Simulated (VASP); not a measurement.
Runs of VASP 6.6.1 on MgS. It takes space group Fm-3m (No. 225, cubic). The conventional cell has a = 5.203 Å, b = 5.203 Å, c = 5.203 Å, α = 90.00°, β = 90.00°, γ = 90.00°. Within 3.4 Å of Mg (site symmetry m-3m) lie 6 S at 2.60 Å. S (site symmetry m-3m) has 6 Mg at 2.60 Å within 3.4 Å. 

```csv
level,potentials or basis,k mesh,cutoff (eV),smearing,grid for exact exchange (PRECFOCK),share of exact exchange,screening parameter,gap on the mesh (eV),pressure (GPa)
LDA,"VASP PAW LDA potentials, release 64 (Mg, S)",6 × 6 × 6,600,gaussian 0.01 eV,-,-,-,2.56,-3.8
r2SCAN,"VASP PAW PBE potentials, release 64 (Mg, S)",6 × 6 × 6,660,gaussian 0.01 eV,-,-,-,3.43,-0.4
r2SCAN,"VASP PAW PBE potentials, release 64 (Mg, S)",6 × 6 × 6,660,methfessel-paxton 0.5 eV,-,-,-,3.43,(a)
HSE06,"VASP PAW PBE potentials, release 64 (Mg, S)",4 × 4 × 4,520,gaussian 0.01 eV,Normal,0.25,0.2079 1/Å,3.75,-0.4
```

Alike in all rows: task single point; no spin polarisation; cell as given.

Question: Estimate the missing entries.

Answer: (a) -0.5.

Caveats: some runs use coarse meshes; the PAW data sets were made with another functional, which shifts forces and pressure a little (at least some runs); the cell stands under tension (at least some runs).

A k mesh can miss the band edges.

Wall time of the runs with 2 atoms in the input: LDA single point, 9.8 s on one MPI rank of Intel Xeon (Emerald Rapids); r2SCAN single point (2 runs), 49 to 50 s each on one MPI rank of Intel Xeon 8481C; HSE06 single point, 2.8 min on one MPI rank of Intel Xeon 8481C. The times give a sense of scale, and aren't a controlled comparison. The hosts were shared with other jobs.
